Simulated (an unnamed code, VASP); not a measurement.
Re: VASP beside the unnamed code

The input INCAR:

```
SYSTEM = Re
ALGO = Normal
EDIFF = 1E-6
ENCUT = 560
GGA_COMPAT = .FALSE.
ISIF = 2
ISMEAR = -1
LASPH = .TRUE.
LCHARG = .FALSE.
LREAL = .FALSE.
LWAVE = .FALSE.
NBANDS = 22
NELM = 120
PREC = Accurate
SIGMA = 0.05
```

File KPOINTS:

```
k-points
0
G
  21 21 12
  0 0 0
```

The input POSCAR:

```
Re
1.0
    2.7378445059      0.0000000000      0.0000000000
   -1.3689222529      2.3710428937      0.0000000000
    0.0000000000      0.0000000000      4.4151473500
Re
2
Direct
    0.3333333333      0.6666666667      0.2500000000
    0.6666666667      0.3333333333      0.7500000000
```

Input for the unnamed code:

```yaml
crystal:
  lattice:
    - [2.7378445059, 0.0, 0.0]
    - [-1.3689222529, 2.3710428937, 0.0]
    - [0.0, 0.0, 4.41514735]
  atoms:
    - { symbol: Re, position: [0.3333333333, 0.6666666667, 0.25] }
    - { symbol: Re, position: [0.6666666667, 0.3333333333, 0.75] }
kpoints:
  mp_grid: { grid: [21, 21, 12] }
scf:
  occupations: { method: fermi_dirac, width: 0.05 }
hamiltonian:
  xc: lda
  pseudopotentials: { kind: paw }
output:
  forces: true
  stress: true
  eigenvalues: true
```

Alike in both runs: task single point; functional LDA; k mesh 21 × 21 × 12; occupations fermi-dirac, width 0.05 eV; no spin polarisation.

|  | VASP | unnamed code |
| --- | --- | --- |
| version | VASP 6.6.1 | unnamed code |
| potentials or method | VASP PAW LDA potentials, release 64 (Re_sv_GW) | PAW with the unnamed code's default frozen-core files, scalar-relativistic |
| plane-wave cutoff (eV) | 560 | 420 |
| valence electrons in the cell | 30 | 30 |

```tsv
	VASP	unnamed code	unnamed code less VASP
pressure (GPa)	0.0	0.0	+0.03
```

LDA's correlation is that of Perdew and Zunger in VASP and of Perdew and Wang (1992) in the unnamed code.

Spin-orbit coupling is off throughout.

How long it took:

- unnamed code: 6.6 s of wall time on 1 thread of an Arm Neoverse V2, started by `dft run input.yaml --threads 1 --pin off --max-ram 3072MiB --backend cpu --events-out ev --progress --plain --runs-dir out`.

Each run was timed once on a shared host, so it is rough. A time includes anything else that the run computed. The unnamed code was a development build.
